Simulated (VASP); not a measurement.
# AlGeSbH2 (I-4m2) in VASP: single point with PBE

Aim: the single point of AlGeSbH2 with PBE.

Program: VASP 6.6.1. These are calculated values, not measurements. Logs are shortened: lines on timing, memory, paths and dates and some standing lists are left out, and cuts for length are marked.

## 1. The cell of the first run

Symmetry: I-4m2, No. 119, tetragonal system. Conventional cell: a = 3.977 Å, b = 3.977 Å, c = 9.587 Å, α = 90.00°, β = 90.00°, γ = 90.00°. Within 2.7 Å of Al (site symmetry -4m2) lie 4 H at 2.04 Å. Ge (site symmetry -4m2) has 4 H at 2.04 Å within 2.7 Å. Sb (site symmetry -4m2) has 10 H at 2.86 to 3.41 Å and 4 Al at 3.11 Å and 4 Ge at 3.11 Å within 3.8 Å. Within 2.7 Å of H (site symmetry 2mm) lie 2 Al at 2.04 Å and 2 Ge at 2.04 Å.

The cell was generated, and may not be a known phase.

## 2. Single point, PBE

The input, INCAR:

```
SYSTEM = AlGeSbH2
PREC = Accurate ; ENCUT = 500
EDIFF = 1E-6 ; ISMEAR = 0
SIGMA = 0.15 ; LREAL = .False.
LASPH = .True. ; NELM = 120
ALGO = Normal ; ISIF = 2
LWAVE = .False. ; LCHARG = .False.
GGA = PE ; NBANDS = 20
GGA_COMPAT = .False.
```

The input, KPOINTS:

```
regular mesh
0
Gamma
  5 5 5
  0 0 0
```

The input, POSCAR:

```
AlGeSbH2
1.0
   -1.9886082692      1.9886082692      4.7932652711
    1.9886082692     -1.9886082692      4.7932652711
    1.9886082692      1.9886082692     -4.7932652711
Al Ge Sb H
1 1 1 2
Direct
    0.7500000000      0.2500000000      0.5000000000
    0.2500000000      0.7500000000      0.5000000000
    0.0000000000      0.0000000000      0.0000000000
    0.7017164751      0.7017164751      0.0000000000
    0.2982835249      0.2982835249      0.0000000000
```

Potentials or basis: VASP PAW PBE potentials, release 64 (Al, Ge_d, Sb, H).

Launch:

```sh
cat potpaw_PBE.64/Al/POTCAR potpaw_PBE.64/Ge_d/POTCAR potpaw_PBE.64/Sb/POTCAR potpaw_PBE.64/H/POTCAR > POTCAR
mpirun -np 1 vasp_std > vasp.out
```

OUTCAR:

```text
SYSTEM = AlGeSbH2
   PREC = Accurate
   ENCUT = 500
   EDIFF = 1E-6
   ISMEAR = 0
   LREAL = .False.
   LASPH = .True.
   NELM = 120
   ISIF = 2
   GGA = PE

 ion  position               nearest neighbor table
   1  0.750  0.250  0.500-   5 2.04   4 2.04   5 2.04   4 2.04   2 2.81   2 2.81   2 2.81   2 2.81
                             3 3.11   3 3.11   3 3.11   3 3.11
   2  0.250  0.750  0.500-   1 2.81   1 2.81   1 2.81   1 2.81   3 3.11   3 3.11   3 3.11   3 3.11

   3  0.000  0.000  0.000-   1 3.11   2 3.11   1 3.11   2 3.11   1 3.11   2 3.11   1 3.11   2 3.11

   4  0.702  0.702  0.000-   1 2.04   1 2.04
   5  0.298  0.298  0.000-   1 2.04   1 2.04

  LATTYP: Found a body centered tetragonal cell.
 ALAT       =     3.9772165384
 C/A-ratio  =     2.4103617315

  Lattice vectors:

 A1 = (  -1.9886082692,   1.9886082692,   4.7932652711)
 A2 = (   1.9886082692,  -1.9886082692,   4.7932652711)
 A3 = (   1.9886082692,   1.9886082692,  -4.7932652711)

Analysis of symmetry for initial positions (statically):
=====================================================================
 Subroutine PRICEL returns:
 Original cell was already a primitive cell.

 Routine SETGRP: Setting up the symmetry group for a
 body centered tetragonal supercell.

 Subroutine GETGRP returns: Found  8 space group operations
 (whereof  8 operations were pure point group operations)
 out of a pool of 16 trial point group operations.

The static configuration has the point symmetry D_2d.

Analysis of symmetry for dynamics (positions and initial velocities):
=====================================================================
 Subroutine PRICEL returns:
 Original cell was already a primitive cell.

 Routine SETGRP: Setting up the symmetry group for a
 body centered tetragonal supercell.

 Subroutine GETGRP returns: Found  8 space group operations
 (whereof  8 operations were pure point group operations)
 out of a pool of 16 trial point group operations.

The dynamic configuration has the point symmetry D_2d.

 Subroutine INISYM returns: Found  8 space group operations
 (whereof  8 operations are pure point group operations),
 and found     1 'primitive' translations

----------------------------------------------------------------------------------------

                                     Primitive cell

  volume of cell :      75.8211

  direct lattice vectors                    reciprocal lattice vectors
    -1.988608269  1.988608269  4.793265271     0.000000000  0.251432124  0.104313025
     1.988608269 -1.988608269  4.793265271     0.251432124  0.000000000  0.104313025
     1.988608269  1.988608269 -4.793265271     0.251432124  0.251432124  0.000000000

  length of vectors
     5.557384066  5.557384066  5.557384066     0.272211903  0.272211903  0.355578719

  position of ions in fractional coordinates (direct lattice)
     0.750000000  0.250000000  0.500000000
     0.250000000  0.750000000  0.500000000
     0.000000000  0.000000000  0.000000000
     0.701716475  0.701716475  0.000000000
     0.298283525  0.298283525  0.000000000

  ion indices of the primitive-cell ions
   primitive index   ion index
                 1           1
                 2           2
                 3           3
                 4           4
                 5           5

----------------------------------------------------------------------------------------

 KPOINTS: regular mesh

Automatic generation of k-mesh.
 Grid dimensions read from file:
 generate k-points for:    5    5    5

 Generating k-lattice:

  Cartesian coordinates                     Fractional coordinates (reciprocal lattice)
     0.000000000  0.050286425  0.020862605     0.200000000 -0.000000000  0.000000000
     0.050286425  0.000000000  0.020862605    -0.000000000  0.200000000  0.000000000
     0.050286425  0.050286425  0.000000000     0.000000000  0.000000000  0.200000000

  Length of vectors
     0.054442381  0.054442381  0.071115744

  Shift w.r.t. Gamma in fractional coordinates (k-lattice)
     0.000000000  0.000000000  0.000000000

 Subroutine IBZKPT returns following result:
 ===========================================

 Found     18 irreducible k-points:

 Following reciprocal coordinates:
            Coordinates               Weight
  0.000000  0.000000  0.000000      1.000000
  0.200000 -0.000000  0.000000      8.000000
  0.400000  0.000000 -0.000000      8.000000
  0.200000  0.200000  0.000000      8.000000
  0.400000  0.200000  0.000000     16.000000
 -0.400000  0.200000  0.000000     16.000000
[... 10 lines left out ...]
 -0.400000  0.400000  0.400000      4.000000
 -0.400000 -0.400000  0.400000      2.000000
   k-points           NKPTS =     18   k-points in BZ     NKDIM =     18   number of bands    NBANDS=     20
   number of dos      NEDOS =    301   number of ions     NIONS =      5
   total plane-waves  NPLWV =  74088
   dimension x,y,z NGX =    42 NGY =   42 NGZ =   42
   dimension x,y,z NGXF=    84 NGYF=   84 NGZF=   84
   ions per type =               1   1   1   2
   NGX,Y,Z   is equivalent  to a cutoff of  12.56, 12.56, 12.56 a.u.
   NGXF,Y,Z  is equivalent  to a cutoff of  25.13, 25.13, 25.13 a.u.
 SYSTEM =  AlGeSbH2
   PREC   = accura    normal or accurate (medium, high low for compatibility)
   ISTART =      0    job   : 0-new  1-cont  2-samecut
   ICHARG =      2    charge: 1-file 2-atom 10-const
   ISPIN  =      1    spin polarized calculation?
   LNONCOLLINEAR =      F non collinear calculations
   LSORBIT =      F    spin-orbit coupling
   LASPH  =      T    aspherical Exc in radial PAW
   ENCUT  =  500.0 eV  36.75 Ry    6.06 a.u.  10.13 10.13 10.13*2*pi/ulx,y,z
   NELM   =    120;   NELMIN=  2; NELMDL= -5     # of ELM steps
   EDIFF  = 0.1E-05   stopping-criterion for ELM
   LREAL  =      F    real-space projection
   EDIFFG = 0.1E-04   stopping-criterion for IOM
   NSW    =      0    number of steps for IOM
   IBRION =     -1    ionic relax: 0-MD 1-quasi-New 2-CG
   NFREE  =      0    steps in history (QN), initial steepest desc. (CG)
   ISIF   =      2    stress and relaxation
   ISYM   =      2    0-nonsym 1-usesym 2-fastsym
   POTIM  = 0.5000    time-step for ionic-motion
   TEBEG  =    0.0;   TEEND  =   0.0 temperature during run
   PSTRESS=    0.0 pullay stress
   NELECT =      24.0000    total number of electrons
   NUPDOWN=      -1.0000    fix difference up-down
   EMIN   =  10.00;   EMAX   =-10.00  energy-range for DOS
   EFERMI =   0.00;   METHOD = LEGACY
   ISMEAR =     0;   SIGMA  =   0.15  broadening in eV -4-tet -1-fermi 0-gaus
   EFERMI_NEDOS =   21; number of points for ismear=-14 and -15
   IALGO  =     38    algorithm
   IMIX   =      4    mixing-type and parameters
     AMIX     =   0.40;   BMIX     =  1.00
     AMIX_MAG =   1.60;   BMIX_MAG =  1.00
  volume/ion in A,a.u.               =      15.16       102.33
  Fermi-wavevector in a.u.,A,eV,Ry     =   1.115703  2.108373 16.936439  1.244793
  Thomas-Fermi vector in A             =   2.252310
   LORBIT       =      0    0 simple, 1 ext, 2 COOP (PROOUT), +10 PAW based schemes
   GGA     = PE    functional components
   LHFCALC =     F    Hartree Fock is set to
   AEXX    =    0.0000 exact exchange contribution
   IVDW    =     0    specifies the selected vdW correction
   LEPSILON=     F    determine dielectric tensor
   LRPA    =     F    only Hartree local field effects (RPA)
 non-spin polarized calculation
 Gauss-broadening in eV      SIGMA  =   0.15
  energy-cutoff  :      500.00
  volume of cell :       75.82
 maximum number of plane-waves:      1945
 NGX is ok and might be reduce to    42
   NGX = 21   NGY = 21   NGZ = 21

 number of electron      24.0000000 magnetization

 Free energy of the ion-electron system (eV)
  ---------------------------------------------------
  ext. energy  EPLUGINS =         0.00000000
  ---------------------------------------------------
  free energy    TOTEN  =       -16.96863659 eV

  energy without entropy =      -16.95323641  energy(sigma->0) =      -16.96093650

 E-fermi :   6.1111     XC(G=0):  -9.9379

 val. band max:        6.1012181465   @ k =  -0.4000   0.4000   0.4000
 cond. band min:       6.1180278451   @ k =  -0.2000  -0.4000   0.2000
 fundamental gap:      0.0168096986
 Fermi energy:         6.1111357720

 k-point     1 :       0.0000    0.0000    0.0000
  band No.  band energies     occupation
      1     -18.6220      2.00000
      2     -18.6136      2.00000
      3     -18.6016      2.00000
      4     -18.5928      2.00000
      5     -18.5928      2.00000
      6      -6.5360      2.00000
[... 12 lines left out ...]
     19      12.8387      0.00000
     20      14.3172      0.00000

 k-point     2 :       0.2000   -0.0000    0.0000
  band No.  band energies     occupation
      1     -18.6190      2.00000
      2     -18.6144      2.00000
      3     -18.6002      2.00000
      4     -18.5937      2.00000
      5     -18.5927      2.00000
      6      -6.1383      2.00000
[... 12 lines left out ...]
     19      13.1323      0.00000
     20      15.1760      0.00000

 k-point     3 :       0.4000    0.0000   -0.0000
  band No.  band energies     occupation
      1     -18.6157      2.00000
      2     -18.6151      2.00000
      3     -18.5969      2.00000
      4     -18.5953      2.00000
      5     -18.5925      2.00000
      6      -5.0388      2.00000
[... 12 lines left out ...]
     19      13.2998      0.00000
     20      13.8709      0.00000

 k-point     4 :       0.2000    0.2000    0.0000
  band No.  band energies     occupation
      1     -18.6157      2.00000
      2     -18.6153      2.00000
      3     -18.5991      2.00000
      4     -18.5937      2.00000
      5     -18.5936      2.00000
      6      -5.6444      2.00000
[... 291 lines left out ...]
 k-point    17 :      -0.4000    0.4000    0.4000
  band No.  band energies     occupation
      1     -18.6190      2.00000
      2     -18.6144      2.00000
      3     -18.6000      2.00000
      4     -18.5936      2.00000
      5     -18.5925      2.00000
      6      -5.3777      2.00000
[... 12 lines left out ...]
     19      12.9161      0.00000
     20      13.1059      0.00000

 k-point    18 :      -0.4000   -0.4000    0.4000
  band No.  band energies     occupation
      1     -18.6220      2.00000
      2     -18.6136      2.00000
      3     -18.6015      2.00000
      4     -18.5926      2.00000
      5     -18.5926      2.00000
      6      -5.8543      2.00000
[... 12 lines left out ...]
     19      12.9214      0.00000
     20      12.9214      0.00000

------------------------ aborting loop because EDIFF is reached ----------------------------------------

  FORCE on cell =-STRESS in cart. coord.  units (eV):
  Direction    XX          YY          ZZ          XY          YZ          ZX
  --------------------------------------------------------------------------------------
  -------------------------------------------------------------------------------------
  Total        0.0332701      0.0332701     -0.0684211      0.0000000      0.0000000      0.0000000
  in kB        0.7030314      0.7030314     -1.4458092      0.0000000      0.0000000      0.0000000
  external PRESSURE =      -0.0132488 kB  Pullay stress =       0.0000000 kB

 VOLUME and BASIS-vectors are now :
 -----------------------------------------------------------------------------
  energy-cutoff  :      500.00
  volume of cell :       75.82
      direct lattice vectors                 reciprocal lattice vectors
    -1.988608269  1.988608269  4.793265271     0.000000000  0.251432124  0.104313025
     1.988608269 -1.988608269  4.793265271     0.251432124  0.000000000  0.104313025
     1.988608269  1.988608269 -4.793265271     0.251432124  0.251432124  0.000000000

 POSITION                                       TOTAL-FORCE (eV/Angst)
 -----------------------------------------------------------------------------------
      0.00000      1.98861      2.39663        -0.000000     -0.000000      0.000000
      1.98861      0.00000      2.39663        -0.000000     -0.000000      0.000000
      0.00000      0.00000      0.00000        -0.000000     -0.000000      0.000000
      0.00000      0.00000      6.72703         0.000000      0.000000     -0.009343
      0.00000      0.00000      2.85950         0.000000      0.000000      0.009343
 -----------------------------------------------------------------------------------
    total drift:                                0.000000     -0.000000      0.000000

  FREE ENERGIE OF THE ION-ELECTRON SYSTEM (eV)
  ---------------------------------------------------
  free  energy   TOTEN  =       -16.9686365905 eV

  energy  without entropy=      -16.9532364134  energy(sigma->0) =      -16.96093650
```

Wall time 40 s (1 thread of Intel Xeon 8481C, shared host); peak memory 0.27 GiB.

Results:

- Free energy: -16.9686 eV
- Pressure: 0.0 GPa
- Largest force: 0.009 eV/Å
- Band gap on the k mesh: zero (bands 12 and 13 overlap by 0.72 eV)

Forces on the atoms (eV/Å):
```
Al   0.000  0.000  0.000
Ge   0.000  0.000  0.000
Sb   0.000  0.000  0.000
H    0.000  0.000 -0.009
H    0.000  0.000  0.009
```

Stress tensor (GPa, compression positive):
```
 0.07  0.00  0.00
 0.00  0.07  0.00
 0.00  0.00 -0.14
```

Caveat: spin-orbit coupling is left out, which moves the levels of the heavy elements.
